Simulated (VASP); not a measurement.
The system is Be3Te.

```
CELL_PARAMETERS angstrom
3.77629 0.00000 0.00000
-1.88814 3.27036 0.00000
0.00000 0.00000 4.50381
ATOMIC_POSITIONS crystal
Be 0.84039 0.15961 0.45558
Be 0.84039 0.68078 0.45558
Be 0.31922 0.15961 0.45558
Te 0.33333 0.66667 0.99909
```

The cell was generated, and may not be a known phase.

- Program: VASP 6.6.1
- Task: relaxation of cell and atoms
- Functional: PBE
- Potentials or basis: VASP PAW PBE potentials, release 64 (Be, Te)
- Cutoff: 600 eV
- k mesh: 6 × 6 × 4
- Occupations: gaussian, width 0.2 eV
- Spin: no spin polarisation

At the start: pressure 14.9 GPa; volume 13.91 Å³/atom.

Question: Where does the relaxation end?

Answer: Over 13 steps the energy falls by 453.4 meV/atom and the volume is 16.92 Å³/atom (+21.7 %); space group P6mm (No. 183, to 0.1 Å) before and after.

Step by step:
```csv
step,energy change (eV),largest force (eV/Å),pressure (GPa),volume (Å³)
1,0.0000,2.5190,14.91,55.62
2,-1.3529,2.0489,-2.09,65.93
3,-1.4038,1.6482,-0.30,63.84
4,-1.6700,0.6902,-2.42,65.00
5,-1.6700,0.6991,-2.39,64.98
6,-1.7174,0.5350,-0.15,62.92
7,-1.7261,0.3711,1.47,61.64
8,-1.7526,0.2434,1.65,62.11
9,-1.7724,0.2800,2.17,62.84
10,-1.7966,0.1296,0.99,64.57
11,-1.8048,0.1920,-1.19,68.77
12,-1.8088,0.0904,-0.53,67.34
13,-1.8137,0.0596,-0.31,67.66
```

Final structure:
```yaml
crystal:
  lattice:
    - [4.23637, 0.00000, 0.00000]
    - [-2.11819, 3.66881, 0.00000]
    - [0.00000, 0.00000, 4.35356]
  atoms:
    - { symbol: Be, position: [0.83367, 0.16633, 0.42927] }
    - { symbol: Be, position: [0.83367, 0.66734, 0.42927] }
    - { symbol: Be, position: [0.33266, 0.16633, 0.42927] }
    - { symbol: Te, position: [0.33333, 0.66667, 0.07800] }
```

Caveat: the volume moved by over 15 % at a fixed basis, so the end points are rough; the relaxation stopped at a loose force limit of 0.08 eV/Å, so its end isn't a converged minimum.

Time and hardware: the PBE cell relaxation behind this (4 atoms in its input) took 2.5 min of wall time on one MPI rank of Intel Xeon 8481C. The command was `mpirun -np 1 vasp_std > vasp.out`. The host was shared with other jobs.
